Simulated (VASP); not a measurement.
Write the native input for VASP 6.6.1 that does the following.

| Item | Value |
| --- | --- |
| Task | single point |
| Functional | PBE |
| Potentials or basis | VASP PAW PBE potentials, release 64 (Ti_sv, Cl) |
| Cutoff | 520 eV |
| k mesh | 5 × 5 × 5 |
| Occupations | gaussian, width 0.2 eV |
| Spin | collinear spin |
| Starting moments | [1.0, 1.0, 0.0] μB |
| Dipole correction | no |
| Further INCAR settings | ALGO = Normal; EDIFF = 1e-06; NBANDS = 26 |

The structure of Ti2Cl lies in POSCAR:

```
Ti2Cl
1.0
    2.3142669458      1.3361426441      2.6925643956
   -2.3142669458      1.3361426441      2.6925643956
    0.0000000000     -2.6722852883      2.6925643956
Ti Cl
2 1
Direct
    0.7802119583      0.7802119583      0.7802119583
    0.2197880417      0.2197880417      0.2197880417
    0.5000000000      0.5000000000      0.5000000000
```

The cell was generated, and may not be a known phase.

These files were run (other wordings do the same):

INCAR

```
SYSTEM = Ti2Cl
ALGO = Normal
EDIFF = 1E-6
ENCUT = 520
GGA = PE
ISIF = 2
ISMEAR = 0
ISPIN = 2
LASPH = .True.
LCHARG = .False.
LMAXMIX = 4
LORBIT = 11
LREAL = .False.
LWAVE = .False.
MAGMOM = 1 1 0
NBANDS = 26
NELM = 150
PREC = Accurate
SIGMA = 0.2
```

KPOINTS

```
k-points
0
Gamma
  5 5 5
  0 0 0
```

Potentials or basis: VASP PAW PBE potentials, release 64 (Ti_sv, Cl).

Command:

```console
$ cat potpaw_PBE.64/Ti_sv/POTCAR potpaw_PBE.64/Cl/POTCAR > POTCAR
$ mpirun -np 1 vasp_std > vasp.out
```

It gave:

```
Pressure                                              : 0.4 GPa
Largest force                                         : 0.095 eV/Å
Net moment                                            : 0.00 μB per cell
Valence electrons inside the program's atomic spheres : Ti 10.31; Cl 5.08
```

It took 77 s on 1 thread of Intel Xeon 8259CL, on a shared host, peak memory 0.19 GiB.
